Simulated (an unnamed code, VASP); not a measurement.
**TiN in VASP and in the unnamed code**

```xyz
2
Lattice="0.0000 2.0863 2.0863 2.0863 0.0000 2.0863 2.0863 2.0863 0.0000" Properties=species:S:1:pos:R:3 pbc="T T T"
Ti    0.0000    0.0000    0.0000
N     2.0863    2.0863    2.0863
```

Alike in both runs: functional LDA; k mesh 8 × 8 × 8; occupations gaussian, width 0.1 eV; no spin polarisation.

The unnamed code relaxed the structure, and its values are those at the end. VASP's run is a single point on that final structure, the one shown.

```csv
,VASP,unnamed code
version,VASP 6.6.1,unnamed code
potentials or method,"VASP PAW LDA potentials, release 64 (Ti_sv, N), cutoff 520 eV","scalar-relativistic, plane waves, PAW"
valence electrons in the cell,17,17
```

VASP gave:

| Item | Value |
| --- | --- |
| gap on the k mesh at the Fermi level (eV) | none |
| pressure (GPa) | 1.1 |

Problem. Which values does the unnamed code return?

Solution. gap on the k mesh at the Fermi level (eV): none; pressure (GPa): 0.0.

LDA's correlation is that of Perdew and Zunger in VASP and of Perdew and Wang (1992) in the unnamed code. A gap of «none» marks a metal or a gap that the smearing closes.

How long it took:

- unnamed code: 0.94 s of wall time on 4 threads of an Intel Xeon Platinum 8375C (Ice Lake), started by `dft run input.yaml --threads 4 --pin off --max-ram 10240MiB --backend cpu --events-out ev --progress --plain --runs-dir out`.

Each time is that of a single run on a host shared with other jobs, which can slow it. The unnamed code's time covers its whole relaxation, of 4 steps. The unnamed code was a development build.
